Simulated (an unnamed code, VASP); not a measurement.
# CsCl: VASP beside the unnamed code

```
CELL_PARAMETERS angstrom
0.00000 3.74572 3.74572
3.74572 0.00000 3.74572
3.74572 3.74572 0.00000
ATOMIC_POSITIONS crystal
Cs 0.00000 0.00000 0.00000
Cl 0.25000 0.25000 0.25000
```

Alike in both runs: task single point; functional PBEsol; k mesh 4 × 4 × 4; occupations gaussian, width 0.05 eV; no spin polarisation.

|  | VASP | unnamed code |
| --- | --- | --- |
| version | VASP 6.6.1 | unnamed code |
| potentials or method | VASP PAW PBE potentials, release 64 (Cs_sv, Cl), cutoff 500 eV | scalar-relativistic, plane waves, PAW |
| valence electrons in the cell | 16 | 16 |

|  | VASP | unnamed code | unnamed code less VASP |
| --- | --- | --- | --- |
| gap on the k mesh at the Fermi level (eV) | 4.54 | 4.55 | +0.003 |
| least direct gap on the mesh (eV) | 4.91 | 4.91 | +0.002 |
| pressure (GPa) | 0.8 | 0.7 | -0.02 |

VASP's potentials were made for PBE, not for PBEsol.

Spin-orbit coupling is off throughout.

Cost of the runs:

|  | VASP | unnamed code |
| --- | --- | --- |
| wall time | not given | 2.5 s |
| run on | 1 core | 1 thread |
| processor | Intel Xeon Platinum 8488C (Sapphire Rapids) | not recorded |
| launch command | `mpirun -np 1 vasp_std > vasp.out` | `dft run input.yaml --threads 1 --pin off --max-ram 1228MiB --backend cpu --events-out ev --progress --plain --runs-dir out` |

Each run was timed once on a shared host, so it is rough. A time includes anything else that the run computed. The unnamed code was a development build. These times show the scale of the cost.
